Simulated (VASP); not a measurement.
# CsPbCl3 (Pm-3m) in VASP: further runs

Runs on CsPbCl3. Level: PBE. Tasks: single point.

Program: VASP 6.6.1. These are calculated values, not measurements. Logs are shortened: lines on timing, memory, paths and dates and some standing lists are left out, and cuts for length are marked.

## Step 1: The cell of the first run

It takes space group Pm-3m (No. 221, cubic). The conventional cell has a = 5.605 Å, b = 5.605 Å, c = 5.605 Å, α = 90.00°, β = 90.00°, γ = 90.00°. Within 5.2 Å of Cs (site symmetry m-3m) lie 12 Cl at 3.96 Å and 8 Pb at 4.85 Å. Pb (site symmetry m-3m) has 6 Cl at 2.80 Å within 3.7 Å. Within 3.7 Å of Cl (site symmetry 4/mmm) lie 2 Pb at 2.80 Å.

## Step 2: Single point, PBE

Input file INCAR:

```
SYSTEM = CsPbCl3
  PREC = Accurate
  ENCUT = 500
  EDIFF = 1E-6
  ISMEAR = 0
  SIGMA = 0.02
  LREAL = .FALSE.
  LASPH = .TRUE.
  NELM = 120
  ALGO = Normal
  ISIF = 2
  LWAVE = .FALSE.
  LCHARG = .FALSE.
  GGA = PE
  NBANDS = 30
  GGA_COMPAT = .FALSE.
```

Input file KPOINTS:

```
Automatic mesh
0
G
  2 2 2
  0 0 0
```

Input file POSCAR:

```
CsPbCl3
1.0
    5.6050000000      0.0000000000      0.0000000000
    0.0000000000      5.6050000000      0.0000000000
    0.0000000000      0.0000000000      5.6050000000
Cs Pb Cl
1 1 3
Direct
    0.0000000000      0.0000000000      0.0000000000
    0.5000000000      0.5000000000      0.5000000000
    0.5000000000      0.5000000000      0.0000000000
    0.0000000000      0.5000000000      0.5000000000
    0.5000000000      0.0000000000      0.5000000000
```

Potentials or basis: VASP PAW PBE potentials, release 64 (Cs_sv, Pb_d, Cl).

The run is started by

```sh
$ cat potpaw_PBE.64/Cs_sv/POTCAR potpaw_PBE.64/Pb_d/POTCAR potpaw_PBE.64/Cl/POTCAR > POTCAR
$ mpirun -np 1 vasp_std > vasp.out
```

OUTCAR:

```text
SYSTEM = CsPbCl3
   PREC = Accurate
   ENCUT = 500
   EDIFF = 1E-6
   ISMEAR = 0
   LREAL = .FALSE.
   LASPH = .TRUE.
   NELM = 120
   ISIF = 2
   GGA = PE

 ion  position               nearest neighbor table
   1  0.000  0.000  0.000-
   2  0.500  0.500  0.500-   3 2.80   4 2.80   5 2.80   3 2.80   5 2.80   4 2.80
   3  0.500  0.500  0.000-   2 2.80   2 2.80
   4  0.000  0.500  0.500-   2 2.80   2 2.80
   5  0.500  0.000  0.500-   2 2.80   2 2.80

  LATTYP: Found a simple cubic cell.
 ALAT       =     5.6050000000

  Lattice vectors:

 A1 = (   5.6050000000,   0.0000000000,   0.0000000000)
 A2 = (   0.0000000000,   5.6050000000,   0.0000000000)
 A3 = (   0.0000000000,   0.0000000000,   5.6050000000)

Analysis of symmetry for initial positions (statically):
=====================================================================
 Subroutine PRICEL returns:
 Original cell was already a primitive cell.

 Routine SETGRP: Setting up the symmetry group for a
 simple cubic supercell.

 Subroutine GETGRP returns: Found 48 space group operations
 (whereof 48 operations were pure point group operations)
 out of a pool of 48 trial point group operations.

The static configuration has the point symmetry O_h .

Analysis of symmetry for dynamics (positions and initial velocities):
=====================================================================
 Subroutine PRICEL returns:
 Original cell was already a primitive cell.

 Routine SETGRP: Setting up the symmetry group for a
 simple cubic supercell.

 Subroutine GETGRP returns: Found 48 space group operations
 (whereof 48 operations were pure point group operations)
 out of a pool of 48 trial point group operations.

The dynamic configuration has the point symmetry O_h .

 Subroutine INISYM returns: Found 48 space group operations
 (whereof 48 operations are pure point group operations),
 and found     1 'primitive' translations

----------------------------------------------------------------------------------------

                                     Primitive cell

  volume of cell :     176.0868

  direct lattice vectors                    reciprocal lattice vectors
     5.605000000  0.000000000  0.000000000     0.178412132  0.000000000  0.000000000
     0.000000000  5.605000000  0.000000000     0.000000000  0.178412132  0.000000000
     0.000000000  0.000000000  5.605000000     0.000000000  0.000000000  0.178412132

  length of vectors
     5.605000000  5.605000000  5.605000000     0.178412132  0.178412132  0.178412132

  position of ions in fractional coordinates (direct lattice)
     0.000000000  0.000000000  0.000000000
     0.500000000  0.500000000  0.500000000
     0.500000000  0.500000000  0.000000000
     0.000000000  0.500000000  0.500000000
     0.500000000  0.000000000  0.500000000

  ion indices of the primitive-cell ions
   primitive index   ion index
                 1           1
                 2           2
                 3           3
                 4           4
                 5           5

----------------------------------------------------------------------------------------

 KPOINTS: Automatic mesh

Automatic generation of k-mesh.
 Grid dimensions read from file:
 generate k-points for:    2    2    2

 Generating k-lattice:

  Cartesian coordinates                     Fractional coordinates (reciprocal lattice)
     0.089206066  0.000000000  0.000000000     0.500000000  0.000000000  0.000000000
     0.000000000  0.089206066  0.000000000     0.000000000  0.500000000  0.000000000
     0.000000000  0.000000000  0.089206066     0.000000000  0.000000000  0.500000000

  Length of vectors
     0.089206066  0.089206066  0.089206066

  Shift w.r.t. Gamma in fractional coordinates (k-lattice)
     0.000000000  0.000000000  0.000000000

 Subroutine IBZKPT returns following result:
 ===========================================

 Found      4 irreducible k-points:

 Following reciprocal coordinates:
            Coordinates               Weight
  0.000000  0.000000  0.000000      1.000000
  0.500000  0.000000  0.000000      3.000000
  0.500000  0.500000  0.000000      3.000000
  0.500000  0.500000  0.500000      1.000000
   k-points           NKPTS =      4   k-points in BZ     NKDIM =      4   number of bands    NBANDS=     30
   number of dos      NEDOS =    301   number of ions     NIONS =      5
   total plane-waves  NPLWV =  74088
   dimension x,y,z NGX =    42 NGY =   42 NGZ =   42
   dimension x,y,z NGXF=    84 NGYF=   84 NGZF=   84
   ions per type =               1   1   3
   NGX,Y,Z   is equivalent  to a cutoff of  12.46, 12.46, 12.46 a.u.
   NGXF,Y,Z  is equivalent  to a cutoff of  24.91, 24.91, 24.91 a.u.
 SYSTEM =  CsPbCl3
   PREC   = accura    normal or accurate (medium, high low for compatibility)
   ISTART =      0    job   : 0-new  1-cont  2-samecut
   ICHARG =      2    charge: 1-file 2-atom 10-const
   ISPIN  =      1    spin polarized calculation?
   LNONCOLLINEAR =      F non collinear calculations
   LSORBIT =      F    spin-orbit coupling
   LASPH  =      T    aspherical Exc in radial PAW
   ENCUT  =  500.0 eV  36.75 Ry    6.06 a.u.  10.22 10.22 10.22*2*pi/ulx,y,z
   NELM   =    120;   NELMIN=  2; NELMDL= -5     # of ELM steps
   EDIFF  = 0.1E-05   stopping-criterion for ELM
   LREAL  =      F    real-space projection
   EDIFFG = 0.1E-04   stopping-criterion for IOM
   NSW    =      0    number of steps for IOM
   IBRION =     -1    ionic relax: 0-MD 1-quasi-New 2-CG
   NFREE  =      0    steps in history (QN), initial steepest desc. (CG)
   ISIF   =      2    stress and relaxation
   ISYM   =      2    0-nonsym 1-usesym 2-fastsym
   POTIM  = 0.5000    time-step for ionic-motion
   TEBEG  =    0.0;   TEEND  =   0.0 temperature during run
   PSTRESS=    0.0 pullay stress
   NELECT =      44.0000    total number of electrons
   NUPDOWN=      -1.0000    fix difference up-down
   EMIN   =  10.00;   EMAX   =-10.00  energy-range for DOS
   EFERMI =   0.00;   METHOD = LEGACY
   ISMEAR =     0;   SIGMA  =   0.02  broadening in eV -4-tet -1-fermi 0-gaus
   EFERMI_NEDOS =   21; number of points for ismear=-14 and -15
   IALGO  =     38    algorithm
   IMIX   =      4    mixing-type and parameters
     AMIX     =   0.40;   BMIX     =  1.00
     AMIX_MAG =   1.60;   BMIX_MAG =  1.00
  volume/ion in A,a.u.               =      35.22       237.66
  Fermi-wavevector in a.u.,A,eV,Ry     =   1.031138  1.948568 14.466333  1.063245
  Thomas-Fermi vector in A             =   2.165271
   LORBIT       =      0    0 simple, 1 ext, 2 COOP (PROOUT), +10 PAW based schemes
   GGA     = PE    functional components
   LHFCALC =     F    Hartree Fock is set to
   AEXX    =    0.0000 exact exchange contribution
   IVDW    =     0    specifies the selected vdW correction
   LEPSILON=     F    determine dielectric tensor
   LRPA    =     F    only Hartree local field effects (RPA)
 non-spin polarized calculation
 Gauss-broadening in eV      SIGMA  =   0.02
  energy-cutoff  :      500.00
  volume of cell :      176.09
 maximum number of plane-waves:      4484
 NGX is ok and might be reduce to    42

 number of electron      44.0000004 magnetization

 Free energy of the ion-electron system (eV)
  ---------------------------------------------------
  ext. energy  EPLUGINS =         0.00000000
  ---------------------------------------------------
  free energy    TOTEN  =       -16.92536441 eV

  energy without entropy =      -16.92536441  energy(sigma->0) =      -16.92536441

 E-fermi :   1.9750     XC(G=0):  -7.8135

 val. band max:        1.8257940388   @ k =   0.5000   0.5000   0.5000
 cond. band min:       3.7060800559   @ k =   0.5000   0.5000   0.5000
 fundamental gap:      1.8802860172
 Fermi energy:         1.9749640252

 k-point     1 :       0.0000    0.0000    0.0000
  band No.  band energies     occupation
      1     -19.5417      2.00000
      2     -15.1205      2.00000
      3     -15.1205      2.00000
      4     -14.8967      2.00000
      5     -14.8967      2.00000
      6     -14.8967      2.00000
[... 22 lines left out ...]
     29       7.9747      0.00000
     30       7.9747      0.00000

 k-point     2 :       0.5000    0.0000    0.0000
  band No.  band energies     occupation
      1     -19.5395      2.00000
      2     -15.1203      2.00000
      3     -15.0241      2.00000
      4     -14.8981      2.00000
      5     -14.8981      2.00000
      6     -14.8967      2.00000
[... 22 lines left out ...]
     29       7.5430      0.00000
     30       8.7402      0.00000

 k-point     3 :       0.5000    0.5000    0.0000
  band No.  band energies     occupation
      1     -19.5376      2.00000
      2     -15.0758      2.00000
      3     -14.9606      2.00000
      4     -14.8995      2.00000
      5     -14.8981      2.00000
      6     -14.8981      2.00000
[... 22 lines left out ...]
     29       8.0892      0.00000
     30       8.0892      0.00000

 k-point     4 :       0.5000    0.5000    0.5000
  band No.  band energies     occupation
      1     -19.5361      2.00000
      2     -14.9606      2.00000
      3     -14.9606      2.00000
      4     -14.8995      2.00000
      5     -14.8995      2.00000
      6     -14.8995      2.00000
[... 22 lines left out ...]
     29       7.3738      0.00000
     30       8.5840      0.00000

------------------------ aborting loop because EDIFF is reached ----------------------------------------

  FORCE on cell =-STRESS in cart. coord.  units (eV):
  Direction    XX          YY          ZZ          XY          YZ          ZX
  --------------------------------------------------------------------------------------
  -------------------------------------------------------------------------------------
  Total        3.3349067      3.3349067      3.3349067      0.0000000      0.0000000     -0.0000000
  in kB       30.3436222     30.3436222     30.3436222      0.0000000      0.0000000     -0.0000000
  external PRESSURE =      30.3436222 kB  Pullay stress =       0.0000000 kB

 VOLUME and BASIS-vectors are now :
 -----------------------------------------------------------------------------
  energy-cutoff  :      500.00
  volume of cell :      176.09
      direct lattice vectors                 reciprocal lattice vectors
     5.605000000  0.000000000  0.000000000     0.178412132  0.000000000  0.000000000
     0.000000000  5.605000000  0.000000000     0.000000000  0.178412132  0.000000000
     0.000000000  0.000000000  5.605000000     0.000000000  0.000000000  0.178412132

 POSITION                                       TOTAL-FORCE (eV/Angst)
 -----------------------------------------------------------------------------------
      0.00000      0.00000      0.00000         0.000000      0.000000      0.000000
      2.80250      2.80250      2.80250         0.000000      0.000000      0.000000
      2.80250      2.80250      0.00000         0.000000      0.000000      0.000000
      0.00000      2.80250      2.80250         0.000000      0.000000      0.000000
      2.80250      0.00000      2.80250         0.000000      0.000000      0.000000
 -----------------------------------------------------------------------------------
    total drift:                                0.000000     -0.000000     -0.000000

  FREE ENERGIE OF THE ION-ELECTRON SYSTEM (eV)
  ---------------------------------------------------
  free  energy   TOTEN  =       -16.9253644071 eV

  energy  without entropy=      -16.9253644071  energy(sigma->0) =      -16.92536441
```

Wall time 24 s (1 thread of Intel Xeon 8481C, shared host); peak memory 0.25 GiB.

Results:

```yaml
Free_energy: -16.9254 eV
Pressure: 3.0 GPa
Band_gap_on_the_k_mesh: 1.88 eV
```

Caveat: the k points lie up to 0.56 Å⁻¹ apart; spin-orbit coupling is left out, which moves the levels of the heavy elements. A k mesh can miss the band edges.

## Step 3: Single point, PBE

Input file INCAR:

```
  PREC = Accurate
  ENCUT = 500
  EDIFF = 1E-6
  ISMEAR = 0
  SIGMA = 0.02
  LREAL = False
  LASPH = True
  NELM = 120
  ALGO = Normal
  ISIF = 2
  LWAVE = False
  LCHARG = False
  GGA = PE
  NBANDS = 30
  GGA_COMPAT = False
```

Input file KPOINTS:

```
Automatic mesh
0
Gamma
  6 6 6
```

POSCAR is that of step 2.

Potentials or basis: VASP PAW PBE potentials, release 64 (Cs_sv, Pb_d, Cl).

The run is started by

```sh
$ cat potpaw_PBE.64/Cs_sv/POTCAR potpaw_PBE.64/Pb_d/POTCAR potpaw_PBE.64/Cl/POTCAR > POTCAR
$ mpirun -np 1 vasp_std > vasp.out
```

Wall time 79 s (1 thread of Intel Xeon 8481C, shared host); peak memory 0.31 GiB.

Results (log left out):

| Quantity | Value |
| --- | --- |
| Free energy | -17.4996 eV |
| Pressure | 1.7 GPa |
| Band gap on the k mesh | 1.94 eV |

Levels at points of the mesh, in eV from the valence-band top:
```csv
k point,band 19,band 20,band 21,band 22,band 23,band 24,band 25,band 26
"(0.00, 0.00, 0.00)",-2.65,-2.54,-2.54,-2.54,3.34,4.28,4.28,5.20
"(0.50, 0.00, 0.00)",-2.75,-2.66,-2.66,-1.69,3.03,4.68,5.19,5.33
"(0.50, 0.50, 0.00)",-2.84,-2.77,-2.24,-0.82,2.53,2.53,4.94,5.38
"(0.50, 0.50, 0.50)",-2.22,-2.22,-2.22,0.00,1.94,1.94,1.94,5.11
```

Caveat: spin-orbit coupling is left out, which moves the levels of the heavy elements.

## Step 4: Single point, PBE

Input file INCAR:

```
ALGO = Normal ; EDIFF = 1E-6
ENCUT = 500 ; GGA = PE
GGA_COMPAT = False ; ISIF = 2
ISMEAR = 0 ; LASPH = True
LCHARG = False ; LREAL = False
LWAVE = False ; NBANDS = 30
NELM = 120 ; PREC = Accurate
SIGMA = 0.02
```

Input file KPOINTS:

```
k-points
0
Gamma
  8 8 8
```

POSCAR is that of step 3.

The run is started by

```sh
$ cat potpaw_PBE.64/Cs_sv/POTCAR potpaw_PBE.64/Pb_d/POTCAR potpaw_PBE.64/Cl/POTCAR > POTCAR
$ mpirun -np 1 vasp_std > vasp.out
```

It took 2.6 min on 1 thread of Intel Xeon 8481C, shared host; peak memory 0.36 GiB.

It converged, with:

```yaml
Free_energy: -17.5012 eV
Pressure: 1.7 GPa
Band_gap_on_the_k_mesh: 1.94 eV
```

Levels at points of the mesh, in eV from the valence-band top:
```
           k point  band 20  band 21  band 22  band 23  band 24  band 25
(0.00, 0.00, 0.00)    -2.54    -2.54    -2.54     3.34     4.28     4.28
(0.50, 0.00, 0.00)    -2.66    -2.66    -1.69     3.03     4.68     5.19
(0.50, 0.50, 0.00)    -2.77    -2.24    -0.82     2.53     2.53     4.94
(0.50, 0.50, 0.50)    -2.23    -2.23     0.00     1.94     1.94     1.94
```

Caveat: spin-orbit coupling is left out, which moves the levels of the heavy elements. A hybrid or GW would open this gap; PBE tends to underestimate it.

## Step 5: Overview

| k mesh | gap on the mesh (eV) | pressure (GPa) |
| --- | --- | --- |
| 2 × 2 × 2 | 1.88 | 3.0 |
| 6 × 6 × 6 | 1.94 | 1.7 |
| 8 × 8 × 8 | 1.94 | 1.7 |

Alike in all rows: task single point; level PBE; potentials or basis VASP PAW PBE potentials, release 64 (Cs_sv, Pb_d, Cl); no spin polarisation; cell as given; cutoff (eV) 500; smearing gaussian 0.02 eV.

Caveats: some runs use coarse meshes; spin-orbit coupling is left out, which moves the levels of the heavy elements.

Absolute energies hang on the potentials; compare differences alone.
